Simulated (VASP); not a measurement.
# LiSb3 (Pm-3m) in VASP: further runs

Runs on LiSb3. Level: PBE. Tasks: single point.

Everything below comes from runs of VASP 6.6.1. Logs are shortened: lines on timing, memory, paths and dates and some standing lists are left out, and cuts for length are marked.

## Step 1: The cell of the first run

The structure is cubic, space group Pm-3m (No. 221). The conventional cell has a = 4.681 Å, b = 4.681 Å, c = 4.681 Å, α = 90.00°, β = 90.00°, γ = 90.00°. Li (site symmetry m-3m) has 12 Sb at 3.31 Å within 4.4 Å. Sb (site symmetry 4/mmm) has 4 Li at 3.31 Å and 8 Sb at 3.31 Å within 4.4 Å.

## Step 2: Single point, PBE

INCAR reads:

```
  PREC = Accurate
  ENCUT = 750
  EDIFF = 1E-6
  ISMEAR = -1
  SIGMA = 0.05
  LREAL = F
  LASPH = T
  NELM = 120
  ALGO = Normal
  ISIF = 2
  LWAVE = F
  LCHARG = F
  GGA = PE
  NBANDS = 17
  GGA_COMPAT = F
```

KPOINTS reads:

```
Automatic mesh
0
Gamma
  4 4 4
```

POSCAR reads:

```
LiSb3
1.0
    4.6810210000      0.0000000000      0.0000000000
    0.0000000000      4.6810210000      0.0000000000
    0.0000000000      0.0000000000      4.6810210000
Li Sb
1 3
Direct
    0.0000000000      0.0000000000      0.0000000000
    0.5000000000      0.0000000000      0.5000000000
    0.0000000000      0.5000000000      0.5000000000
    0.5000000000      0.5000000000      0.0000000000
```

Potentials or basis: VASP PAW PBE potentials, release 64 (Li_sv, Sb).

Launch:

```sh
$ cat potpaw_PBE.64/Li_sv/POTCAR potpaw_PBE.64/Sb/POTCAR > POTCAR
$ mpirun -np 1 vasp_std > vasp.out
```

OUTCAR:

```text
PREC = Accurate
   ENCUT = 750
   EDIFF = 1E-6
   ISMEAR = -1
   LREAL = F
   LASPH = T
   NELM = 120
   ISIF = 2
   GGA = PE

 ion  position               nearest neighbor table
   1  0.000  0.000  0.000-
   2  0.500  0.000  0.500-   3 3.31   4 3.31   4 3.31   3 3.31   4 3.31   4 3.31   3 3.31   3 3.31

   3  0.000  0.500  0.500-   2 3.31   4 3.31   4 3.31   2 3.31   2 3.31   4 3.31   4 3.31   2 3.31

   4  0.500  0.500  0.000-   2 3.31   3 3.31   2 3.31   3 3.31   2 3.31   2 3.31   3 3.31   3 3.31

  LATTYP: Found a simple cubic cell.
 ALAT       =     4.6810210000

  Lattice vectors:

 A1 = (   4.6810210000,   0.0000000000,   0.0000000000)
 A2 = (   0.0000000000,   4.6810210000,   0.0000000000)
 A3 = (   0.0000000000,   0.0000000000,   4.6810210000)

Analysis of symmetry for initial positions (statically):
=====================================================================
 Subroutine PRICEL returns:
 Original cell was already a primitive cell.

 Routine SETGRP: Setting up the symmetry group for a
 simple cubic supercell.

 Subroutine GETGRP returns: Found 48 space group operations
 (whereof 48 operations were pure point group operations)
 out of a pool of 48 trial point group operations.

The static configuration has the point symmetry O_h .

Analysis of symmetry for dynamics (positions and initial velocities):
=====================================================================
 Subroutine PRICEL returns:
 Original cell was already a primitive cell.

 Routine SETGRP: Setting up the symmetry group for a
 simple cubic supercell.

 Subroutine GETGRP returns: Found 48 space group operations
 (whereof 48 operations were pure point group operations)
 out of a pool of 48 trial point group operations.

The dynamic configuration has the point symmetry O_h .

 Subroutine INISYM returns: Found 48 space group operations
 (whereof 48 operations are pure point group operations),
 and found     1 'primitive' translations

----------------------------------------------------------------------------------------

                                     Primitive cell

  volume of cell :     102.5703

  direct lattice vectors                    reciprocal lattice vectors
     4.681021000  0.000000000  0.000000000     0.213628608  0.000000000  0.000000000
     0.000000000  4.681021000  0.000000000     0.000000000  0.213628608  0.000000000
     0.000000000  0.000000000  4.681021000     0.000000000  0.000000000  0.213628608
[... 73 lines left out ...]
   EDIFF  = 0.1E-05   stopping-criterion for ELM
   LREAL  =      F    real-space projection
   EDIFFG = 0.1E-04   stopping-criterion for IOM
   NSW    =      0    number of steps for IOM
   IBRION =     -1    ionic relax: 0-MD 1-quasi-New 2-CG
   NFREE  =      0    steps in history (QN), initial steepest desc. (CG)
   ISIF   =      2    stress and relaxation
   ISYM   =      2    0-nonsym 1-usesym 2-fastsym
   POTIM  = 0.5000    time-step for ionic-motion
   TEBEG  =    0.0;   TEEND  =   0.0 temperature during run
   PSTRESS=    0.0 pullay stress
   NELECT =      18.0000    total number of electrons
   NUPDOWN=      -1.0000    fix difference up-down
   EMIN   =  10.00;   EMAX   =-10.00  energy-range for DOS
   EFERMI =   0.00;   METHOD = LEGACY
   ISMEAR =    -1;   SIGMA  =   0.05  broadening in eV -4-tet -1-fermi 0-gaus
   EFERMI_NEDOS =   21; number of points for ismear=-14 and -15
   IALGO  =     38    algorithm
   IMIX   =      4    mixing-type and parameters
     AMIX     =   0.40;   BMIX     =  1.00
     AMIX_MAG =   1.60;   BMIX_MAG =  1.00
  volume/ion in A,a.u.               =      25.64       173.04
  Fermi-wavevector in a.u.,A,eV,Ry     =   0.916555  1.732037 11.429882  0.840073
  Thomas-Fermi vector in A             =   2.041423
   LORBIT       =      0    0 simple, 1 ext, 2 COOP (PROOUT), +10 PAW based schemes
   GGA     = PE    functional components
   LHFCALC =     F    Hartree Fock is set to
   AEXX    =    0.0000 exact exchange contribution
   IVDW    =     0    specifies the selected vdW correction
   LEPSILON=     F    determine dielectric tensor
   LRPA    =     F    only Hartree local field effects (RPA)
 non-spin polarized calculation
  energy-cutoff  :      750.00
  volume of cell :      102.57
 maximum number of plane-waves:      4828
 NGX is ok and might be reduce to    42

 number of electron      17.9999994 magnetization

 Free energy of the ion-electron system (eV)
  ---------------------------------------------------
  ext. energy  EPLUGINS =         0.00000000
  ---------------------------------------------------
  free energy    TOTEN  =       -14.42861957 eV

  energy without entropy =      -14.40013137  energy(sigma->0) =      -14.41437547

 E-fermi :   6.7433     XC(G=0):  -9.4952

 val. band max:        6.7032603485   @ k =   0.2500   0.0000   0.0000
 cond. band min:       6.8766773669   @ k =   0.5000   0.2500   0.2500
 fundamental gap:      0.1734170185
 Fermi energy:         6.7433170406

 k-point     1 :       0.0000    0.0000    0.0000
  band No.  band energies     occupation
      1     -40.5737      2.00000
      2      -5.3716      2.00000
      3      -0.3896      2.00000
      4      -0.3896      2.00000
      5       2.6995      2.00000
      6       2.6995      2.00000
[... 177 lines left out ...]
      4      -2.1730      2.00000
      5       0.7859      2.00000
      6       2.2576      2.00000
[... 9 lines left out ...]
     16      14.9561      0.00000
     17      14.9561      0.00000

------------------------ aborting loop because EDIFF is reached ----------------------------------------

  FORCE on cell =-STRESS in cart. coord.  units (eV):
  Direction    XX          YY          ZZ          XY          YZ          ZX
  --------------------------------------------------------------------------------------
  -------------------------------------------------------------------------------------
  Total       -0.0951529     -0.0951529     -0.0951529      0.0000000      0.0000000     -0.0000000
  in kB       -1.4863148     -1.4863148     -1.4863148      0.0000000      0.0000000     -0.0000000
  external PRESSURE =      -1.4863148 kB  Pullay stress =       0.0000000 kB

 VOLUME and BASIS-vectors are now :
 -----------------------------------------------------------------------------
  energy-cutoff  :      750.00
  volume of cell :      102.57
      direct lattice vectors                 reciprocal lattice vectors
     4.681021000  0.000000000  0.000000000     0.213628608  0.000000000  0.000000000
     0.000000000  4.681021000  0.000000000     0.000000000  0.213628608  0.000000000
     0.000000000  0.000000000  4.681021000     0.000000000  0.000000000  0.213628608

 POSITION                                       TOTAL-FORCE (eV/Angst)
 -----------------------------------------------------------------------------------
      0.00000      0.00000      0.00000         0.000000      0.000000      0.000000
      2.34051      0.00000      2.34051         0.000000      0.000000      0.000000
      0.00000      2.34051      2.34051         0.000000      0.000000      0.000000
      2.34051      2.34051      0.00000         0.000000      0.000000      0.000000
 -----------------------------------------------------------------------------------
    total drift:                               -0.000000     -0.000000      0.000000

  FREE ENERGIE OF THE ION-ELECTRON SYSTEM (eV)
  ---------------------------------------------------
  free  energy   TOTEN  =       -14.4286195683 eV

  energy  without entropy=      -14.4001313680  energy(sigma->0) =      -14.41437547
```

OSZICAR:

```text
N       E                     dE             d eps       ncg     rms          rms(c)
DAV:   1     0.844503243179E+02    0.84450E+02   -0.71284E+03   340   0.116E+03
DAV:   2    -0.839449872443E+01   -0.92845E+02   -0.87290E+02   442   0.177E+02
DAV:   3    -0.142412891618E+02   -0.58468E+01   -0.57307E+01   486   0.432E+01
DAV:   4    -0.144715828786E+02   -0.23029E+00   -0.23000E+00   510   0.751E+00
DAV:   5    -0.144734649624E+02   -0.18821E-02   -0.18820E-02   468   0.746E-01    0.328E+00
DAV:   6    -0.144390916852E+02    0.34373E-01   -0.26613E-02   425   0.774E-01    0.191E+00
DAV:   7    -0.144290918895E+02    0.99998E-02   -0.32267E-02   388   0.878E-01    0.140E-01
DAV:   8    -0.144286324266E+02    0.45946E-03   -0.45860E-03   453   0.368E-01    0.508E-02
DAV:   9    -0.144286309264E+02    0.15002E-05   -0.24583E-04   439   0.903E-02    0.399E-02
DAV:  10    -0.144286194055E+02    0.11521E-04   -0.33225E-05   481   0.336E-02    0.325E-03
DAV:  11    -0.144286195683E+02   -0.16278E-06   -0.20812E-06   402   0.901E-03
   1 F= -.14428620E+02 E0= -.14414375E+02  d E =-.284882E-01
```

stdout:

```text
POSCAR found type information on POSCAR LiSb
 POSCAR found :  2 types and       4 ions
 scaLAPACK will be used
 LDA part: xc-table for (Slater+PW92), standard interpolation
 POSCAR, INCAR and KPOINTS ok, starting setup
 FFT: planning ... GRIDC
 FFT: planning ... GRID_SOFT
 FFT: planning ... GRID
 WAVECAR not read
 entering main loop
```

Wall time 50 s (1 thread of Intel Xeon 8481C, shared host); peak memory 0.26 GiB.

What came out:

```
Free energy            : -14.4286 eV
Pressure               : -0.1 GPa
Band gap on the k mesh : zero (bands 9 and 10 overlap by 2.28 eV)
```

Levels at points of the mesh, in eV from the Fermi level:
| k point | band 6 | band 7 | band 8 | band 9 | band 10 | band 11 | band 12 | band 13 |
| --- | --- | --- | --- | --- | --- | --- | --- | --- |
| (0.00, 0.00, 0.00) | -4.04 | -4.04 | 0.95 | 0.99 | 0.99 | 0.99 | 2.77 | 2.77 |
| (0.50, 0.00, 0.00) | -2.91 | -1.38 | -1.38 | -1.05 | -0.83 | -0.55 | 2.68 | 2.68 |
| (0.50, 0.50, 0.00) | -2.34 | -1.28 | -0.86 | -0.86 | -0.74 | -0.74 | 3.00 | 3.82 |
| (0.50, 0.50, 0.50) | -4.49 | -4.49 | -4.49 | 0.66 | 4.07 | 4.07 | 4.50 | 4.50 |

Caveat: spin-orbit coupling is left out, which moves the levels of the heavy elements.

## Step 3: Single point, PBE

INCAR reads:

```
SYSTEM = LiSb3
PREC = Accurate
ENCUT = 750
EDIFF = 1E-6
ISMEAR = -1
SIGMA = 0.05
LREAL = .FALSE.
LASPH = .TRUE.
NELM = 120
ALGO = Normal
ISIF = 2
LWAVE = .FALSE.
LCHARG = .FALSE.
GGA = PE
NBANDS = 17
GGA_COMPAT = .FALSE.
```

KPOINTS reads:

```
regular mesh
0
G
  4 4 4
  0 0 0
```

POSCAR is that of step 2.

Potentials or basis: VASP PAW PBE potentials, release 64 (Li_sv, Sb).

Launch:

```sh
$ cat potpaw_PBE.64/Li_sv/POTCAR potpaw_PBE.64/Sb/POTCAR > POTCAR
$ mpirun -np 1 vasp_std > vasp.out
```

Run time: 23 s. Hardware: 1 thread of Intel Xeon 8481C, shared host; peak memory 0.26 GiB.

Results (log left out):

```
Free energy            : -14.4286 eV
Pressure               : -0.1 GPa
Band gap on the k mesh : zero (bands 9 and 10 overlap by 2.28 eV)
```

Levels at points of the mesh, in eV from the Fermi level:
| k point | band 7 | band 8 | band 9 | band 10 | band 11 | band 12 |
| --- | --- | --- | --- | --- | --- | --- |
| (0.00, 0.00, 0.00) | -4.04 | 0.95 | 0.99 | 0.99 | 0.99 | 2.77 |
| (0.50, 0.00, 0.00) | -1.38 | -1.38 | -1.05 | -0.83 | -0.55 | 2.68 |
| (0.50, 0.50, 0.00) | -1.28 | -0.86 | -0.86 | -0.74 | -0.74 | 3.00 |
| (0.50, 0.50, 0.50) | -4.49 | -4.49 | 0.66 | 4.07 | 4.07 | 4.50 |

Caveat: spin-orbit coupling is left out, which moves the levels of the heavy elements.

The gap in the log of VASP goes by the Fermi energy; the results here count the filled bands.